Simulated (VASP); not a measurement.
# BiO (R3m) in VASP: a series of runs

Aim: see how the results for BiO move with the level of theory and the settings. Levels: PBE, RPBE+D3(BJ). Tasks: single point.

Everything below comes from runs of VASP 6.6.1. Logs are shortened: lines on timing, memory, paths and dates and some standing lists are left out, and cuts for length are marked.

## Step 1: The cell of the first run

Symmetry: R3m, No. 160, trigonal system. The conventional cell has a = 4.000 Å, b = 4.000 Å, c = 9.367 Å, α = 90.00°, β = 90.00°, γ = 120.00°. Within 3.2 Å of Bi (site symmetry 3m) lie 4 O at 2.41 to 2.44 Å. Within 3.2 Å of O (site symmetry 3m) lie 4 Bi at 2.41 to 2.44 Å.

## Step 2: Single point, PBE

INCAR

```
PREC     = Accurate       # precision mode
ENCUT    = 600            # plane-wave cutoff, eV
EDIFF    = 1E-6           # SCF threshold, eV
ISMEAR   = -1             # smearing method
SIGMA    = 0.051703999572871064 # smearing width, eV
LREAL    = F              # projectors in reciprocal space
LASPH    = T              # aspherical terms in the spheres
NELM     = 120            # most SCF steps
ALGO     = Normal         # electronic algorithm
ISIF     = 2              # what is computed and relaxed
LWAVE    = F              # write WAVECAR
LCHARG   = T              # write CHGCAR
GGA      = PE             # functional
LELF     = T              # ELF
LVHAR    = T            
ISYM     = 0            
NBANDS   = 18             # bands
GGA_COMPAT= F
```

KPOINTS

```
Automatic mesh
0
Gamma
  1 3 2
```

POSCAR

```
BiO
1.0
    1.9998985427      1.1546419620      3.1223286876
   -1.9998985427      1.1546419620      3.1223286876
    0.0000000000     -2.3092839240      3.1223286876
Bi O
1 1
Direct
    0.0072720000      0.0072720000      0.0072720000
    0.2677280000      0.2677280000      0.2677280000
```

Potentials or basis: VASP PAW PBE potentials, release 64 (Bi_d, O).

Command:

```console
cat potpaw_PBE.64/Bi_d/POTCAR potpaw_PBE.64/O/POTCAR > POTCAR
mpirun -np 1 vasp_std > vasp.out
```

OUTCAR:

```text
PREC = Accurate
   ENCUT = 600
   EDIFF = 1E-6
   ISMEAR = -1
   LREAL = F
   LASPH = T
   NELM = 120
   ISIF = 2
   GGA = PE
   ISYM = 0

 ion  position               nearest neighbor table
   1  0.007  0.007  0.007-   2 2.41   2 2.41   2 2.41   2 2.44
   2  0.268  0.268  0.268-   1 2.41   1 2.41   1 2.41   1 2.44

IMPORTANT INFORMATION: All symmetrisations will be switched off!
NOSYMM: (Re-)initialisation of all symmetry stuff for point group C_1.

----------------------------------------------------------------------------------------

                                     Primitive cell

  volume of cell :      43.2599

  direct lattice vectors                    reciprocal lattice vectors
     1.999898543  1.154641962  3.122328688     0.250012683  0.144344890  0.106757925
    -1.999898543  1.154641962  3.122328688    -0.250012683  0.144344890  0.106757925
     0.000000000 -2.309283924  3.122328688     0.000000000 -0.288689779  0.106757925

  length of vectors
     3.883520140  3.883520140  3.883520140     0.307797082  0.307797082  0.307797082

  position of ions in fractional coordinates (direct lattice)
     0.007272000  0.007272000  0.007272000
     0.267728000  0.267728000  0.267728000

  ion indices of the primitive-cell ions
   primitive index   ion index
                 1           1
                 2           2

----------------------------------------------------------------------------------------

 KPOINTS: Automatic mesh

Automatic generation of k-mesh.
 Grid dimensions read from file:
 generate k-points for:    1    3    2

 Generating k-lattice:

  Cartesian coordinates                     Fractional coordinates (reciprocal lattice)
     0.250012683  0.144344890  0.106757925     1.000000000  0.000000000  0.000000000
    -0.083337561  0.048114963  0.035585975     0.000000000  0.333333333 -0.000000000
     0.000000000 -0.144344890  0.053378963     0.000000000  0.000000000  0.500000000

  Length of vectors
     0.307797082  0.102599027  0.153898541

  Shift w.r.t. Gamma in fractional coordinates (k-lattice)
     0.000000000  0.000000000  0.000000000

 -----------------------------------------------------------------------------
|                                                                             |
|           W    W    AA    RRRRR   N    N  II  N    N   GGGG   !!!           |
|           W    W   A  A   R    R  NN   N  II  NN   N  G    G  !!!           |
|           W    W  A    A  R    R  N N  N  II  N N  N  G       !!!           |
|           W WW W  AAAAAA  RRRRR   N  N N  II  N  N N  G  GGG   !            |
|           WW  WW  A    A  R   R   N   NN  II  N   NN  G    G                |
|           W    W  A    A  R    R  N    N  II  N    N   GGGG   !!!           |
|                                                                             |
|     Your reciprocal lattice and k-lattice belong to different lattice       |
|     classes:                                                                |
|                                                                             |
|        The reciprocal lattice is rhombohedral (trigonal),                   |
|        whereas your k-lattice is triclinic.                                 |
|                                                                             |
|     Results are often still useful ...                                      |
|                                                                             |
 -----------------------------------------------------------------------------

 WARNING: IBZKPT: internal override: KBLOWUP is changed to .FALSE.
      ... skipping the blow-up phase ...

 Subroutine IBZKPT returns following result:
 ===========================================

 Found      4 irreducible k-points:

 Following reciprocal coordinates:
            Coordinates               Weight
  0.000000  0.000000  0.000000      1.000000
  0.000000  0.333333  0.000000      2.000000
  0.000000  0.000000  0.500000      1.000000
  0.000000  0.333333  0.500000      2.000000
   k-points           NKPTS =      4   k-points in BZ     NKDIM =      4   number of bands    NBANDS=     18
   number of dos      NEDOS =    301   number of ions     NIONS =      2
   total plane-waves  NPLWV =  32768
   dimension x,y,z NGX =    32 NGY =   32 NGZ =   32
   dimension x,y,z NGXF=    64 NGYF=   64 NGZF=   64
   ions per type =               1   1
   NGX,Y,Z   is equivalent  to a cutoff of  13.70, 13.70, 13.70 a.u.
   NGXF,Y,Z  is equivalent  to a cutoff of  27.40, 27.40, 27.40 a.u.
 SYSTEM =  unknown system
   PREC   = accura    normal or accurate (medium, high low for compatibility)
   ISTART =      0    job   : 0-new  1-cont  2-samecut
   ICHARG =      2    charge: 1-file 2-atom 10-const
   ISPIN  =      1    spin polarized calculation?
   LNONCOLLINEAR =      F non collinear calculations
   LSORBIT =      F    spin-orbit coupling
   LASPH  =      T    aspherical Exc in radial PAW
   ENCUT  =  600.0 eV  44.10 Ry    6.64 a.u.   7.76  7.76  7.76*2*pi/ulx,y,z
   NELM   =    120;   NELMIN=  2; NELMDL= -5     # of ELM steps
   EDIFF  = 0.1E-05   stopping-criterion for ELM
   LREAL  =      F    real-space projection
   EDIFFG = 0.1E-04   stopping-criterion for IOM
   NSW    =      0    number of steps for IOM
   IBRION =     -1    ionic relax: 0-MD 1-quasi-New 2-CG
   NFREE  =      0    steps in history (QN), initial steepest desc. (CG)
   ISIF   =      2    stress and relaxation
   ISYM   =      0    0-nonsym 1-usesym 2-fastsym
   POTIM  = 0.5000    time-step for ionic-motion
   TEBEG  =    0.0;   TEEND  =   0.0 temperature during run
   PSTRESS=    0.0 pullay stress
   NELECT =      21.0000    total number of electrons
   NUPDOWN=      -1.0000    fix difference up-down
   EMIN   =  10.00;   EMAX   =-10.00  energy-range for DOS
   EFERMI =   0.00;   METHOD = LEGACY
   ISMEAR =    -1;   SIGMA  =   0.05  broadening in eV -4-tet -1-fermi 0-gaus
   EFERMI_NEDOS =   21; number of points for ismear=-14 and -15
   IALGO  =     38    algorithm
   IMIX   =      4    mixing-type and parameters
     AMIX     =   0.40;   BMIX     =  1.00
     AMIX_MAG =   1.60;   BMIX_MAG =  1.00
  volume/ion in A,a.u.               =      21.63       145.97
  Fermi-wavevector in a.u.,A,eV,Ry     =   1.286628  2.431374 22.523229  1.655411
  Thomas-Fermi vector in A             =   2.418691
   LORBIT       =      0    0 simple, 1 ext, 2 COOP (PROOUT), +10 PAW based schemes
   GGA     = PE    functional components
   LHFCALC =     F    Hartree Fock is set to
   AEXX    =    0.0000 exact exchange contribution
   IVDW    =     0    specifies the selected vdW correction
   LEPSILON=     F    determine dielectric tensor
   LRPA    =     F    only Hartree local field effects (RPA)
 non-spin polarized calculation
  energy-cutoff  :      600.00
  volume of cell :       43.26
 maximum number of plane-waves:      1446
 NGX is ok and might be reduce to    30
   NGX = 15   NGY = 15   NGZ = 15

 number of electron      20.9999999 magnetization

 Free energy of the ion-electron system (eV)
  ---------------------------------------------------
  ext. energy  EPLUGINS =         0.00000000
  ---------------------------------------------------
  free energy    TOTEN  =        -9.57849753 eV

  energy without entropy =       -9.54600794  energy(sigma->0) =       -9.56225273

 E-fermi :   6.9877     XC(G=0):  -9.7665

 val. band max:        5.4343018401   @ k =   0.0000   0.3333   0.5000
 cond. band min:       7.0140764502   @ k =   0.0000   0.3333   0.0000
 fundamental gap:      1.5797746101
 Fermi energy:         6.9877267386

 k-point     1 :       0.0000    0.0000    0.0000
  band No.  band energies     occupation
      1     -17.5219      2.00000
      2     -17.4702      2.00000
      3     -17.3852      2.00000
      4     -17.2958      2.00000
      5     -17.2503      2.00000
      6     -12.6507      2.00000
[... 10 lines left out ...]
     17      16.9626      0.00000
     18      18.5702      0.00000

 k-point     2 :       0.0000    0.3333    0.0000
  band No.  band energies     occupation
      1     -17.5300      2.00000
      2     -17.4751      2.00000
      3     -17.3577      2.00000
      4     -17.3203      2.00000
      5     -17.2371      2.00000
      6     -12.1240      2.00000
[... 10 lines left out ...]
     17      17.1798      0.00000
     18      20.5077      0.00000

 k-point     3 :       0.0000    0.0000    0.5000
  band No.  band energies     occupation
      1     -17.5404      2.00000
      2     -17.4690      2.00000
      3     -17.3551      2.00000
      4     -17.3195      2.00000
      5     -17.2340      2.00000
      6     -11.9211      2.00000
[... 10 lines left out ...]
     17      17.0741      0.00000
     18      20.3923      0.00000

 k-point     4 :       0.0000    0.3333    0.5000
  band No.  band energies     occupation
      1     -17.5987      2.00000
      2     -17.4527      2.00000
      3     -17.3353      2.00000
      4     -17.2797      2.00000
      5     -17.2446      2.00000
      6     -11.7484      2.00000
[... 10 lines left out ...]
     17      19.3738      0.00000
     18      20.8254      0.00000

------------------------ aborting loop because EDIFF is reached ----------------------------------------

  FORCE on cell =-STRESS in cart. coord.  units (eV):
  Direction    XX          YY          ZZ          XY          YZ          ZX
  --------------------------------------------------------------------------------------
  -------------------------------------------------------------------------------------
  Total        0.2254158     -0.3526867      0.4979032     -0.7873434      1.6427304      1.8195340
  in kB        8.3485244    -13.0621453     18.4403989    -29.1601390     60.8403509     67.3884684
  external PRESSURE =       4.5755927 kB  Pullay stress =       0.0000000 kB

 VOLUME and BASIS-vectors are now :
 -----------------------------------------------------------------------------
  energy-cutoff  :      600.00
  volume of cell :       43.26
      direct lattice vectors                 reciprocal lattice vectors
     1.999898543  1.154641962  3.122328688     0.250012683  0.144344890  0.106757925
    -1.999898543  1.154641962  3.122328688    -0.250012683  0.144344890  0.106757925
     0.000000000 -2.309283924  3.122328688     0.000000000 -0.288689779  0.106757925

 POSITION                                       TOTAL-FORCE (eV/Angst)
 -----------------------------------------------------------------------------------
      0.00000      0.00000      0.06812        -0.875630     -0.402801      0.594546
      0.00000      0.00000      2.50780         0.875630      0.402801     -0.594546
 -----------------------------------------------------------------------------------
    total drift:                               -0.000531     -0.000282      0.000142

  FREE ENERGIE OF THE ION-ELECTRON SYSTEM (eV)
  ---------------------------------------------------
  free  energy   TOTEN  =        -9.5784975258 eV

  energy  without entropy=       -9.5460079404  energy(sigma->0) =       -9.56225273
```

Run time: 5.9 s. Hardware: 1 thread of Intel Xeon Platinum 8259CL at 2.50GHz (Skylake/Cascade Lake), shared host; peak memory 0.17 GiB.

What came out:

```yaml
Free_energy: -9.5785 eV
Pressure: 0.5 GPa
Largest_force: 1.132 eV/Å
Band_gap_on_the_k_mesh: zero (an odd number of electrons rules out a gap without spin polarisation)
```

Forces in eV/Å, atoms in the order of the input:
```
Bi  -0.876 -0.403  0.595
O    0.876  0.403 -0.595
```

Levels at points of the mesh, in eV from the Fermi level:
| k point | band 8 | band 9 | band 10 | band 11 | band 12 | band 13 |
| --- | --- | --- | --- | --- | --- | --- |
| (0.00, 0.00, 0.00) | -4.38 | -4.32 | -4.03 | 1.73 | 1.76 | 2.05 |
| (0.00, 0.00, 0.50) | -4.89 | -4.80 | -4.56 | 0.06 | 2.11 | 2.57 |

Caveat: the k points lie up to 1.64 Å⁻¹ apart, too coarse for converged energies and pressures of a metal; spin-orbit coupling is left out, which moves the levels of the heavy elements; an odd number of electrons without spin polarisation forces a metal; a magnetic or distorted state may lie lower.

(Continued in part 2 of 2.)

The gap in the log of VASP goes by the Fermi energy; the results here count the filled bands.